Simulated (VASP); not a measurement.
Set up this calculation in VASP 6.6.1, as the native input.

```
Task                   : relaxation of cell and atoms
Functional             : LDA
Potentials or basis    : VASP PAW LDA potentials, release 64 (I)
Cutoff                 : 500 eV
k mesh                 : 6 × 6 × 9
Occupations            : fermi-dirac, width 0.1 eV
Spin                   : no spin polarisation
Target pressure        : -0.79 GPa
Dipole correction      : no
Further INCAR settings : ALGO = Normal; EDIFF = 1e-07; IBRION = 2; EDIFFG = -0.005; NSW = 60; ISIF = 3
```

The structure of I lies in POSCAR:

```
I
1.0
    5.6191086014      0.0000000000      0.0000000000
   -2.8095543007      4.8662907954      0.0000000000
    0.0000000000      0.0000000000      3.4838473329
I
3
Direct
    0.0000000000      0.0000000000      0.0000000000
    0.3333333333      0.6666666667      0.5000000000
    0.6666666667      0.3333333333      0.5000000000
```

One way to write it, as run:

INCAR

```
PREC = Accurate
ENCUT = 500
EDIFF = 1E-7
ISMEAR = -1
SIGMA = 0.1
LREAL = F
LASPH = T
NELM = 120
ALGO = Normal
ISIF = 3
LWAVE = F
LCHARG = F
GGA = CA
IBRION = 2
NSW = 60
EDIFFG = -0.005
PSTRESS = -7.9
GGA_COMPAT = F
NELMIN = 4
```

KPOINTS

```
Automatic mesh
0
Gamma
  6 6 9
```

Potentials or basis: VASP PAW LDA potentials, release 64 (I).

Command:

```sh
$ cat potpaw_LDA.64/I/POTCAR > POTCAR
$ mpirun -np 1 vasp_std > vasp.out
```

Results of the run:

```json
{
  "Relaxed volume": "38.16 Å³/atom",
  "Relaxed cell": "a = 6.703 Å, b = 6.703 Å, c = 2.942 Å, α = 90.00°, β = 90.00°, γ = 120.00°",
  "Space group after relaxing (to 0.1 Å)": "P6/mmm (No. 191)",
  "Energy change on relaxing (the run minimises the enthalpy)": "-262.4 meV/atom",
  "Ionic steps": "27",
  "Pressure after relaxing": "-0.8 GPa",
  "Band gap on the k mesh": "zero (an odd number of electrons rules out a gap without spin polarisation)"
}
```

Caveat: the cell is relaxed towards a set pressure, so the run minimises the enthalpy, not the energy; the volume moved by over 15 % at a fixed basis, so the end points are rough; spin-orbit coupling is left out, which moves the levels of the heavy elements; an odd number of electrons without spin polarisation forces a metal; a magnetic or distorted state may lie lower.

It took 9.4 min on 1 thread of Intel Xeon 8481C (shared host), peak memory 0.21 GiB.
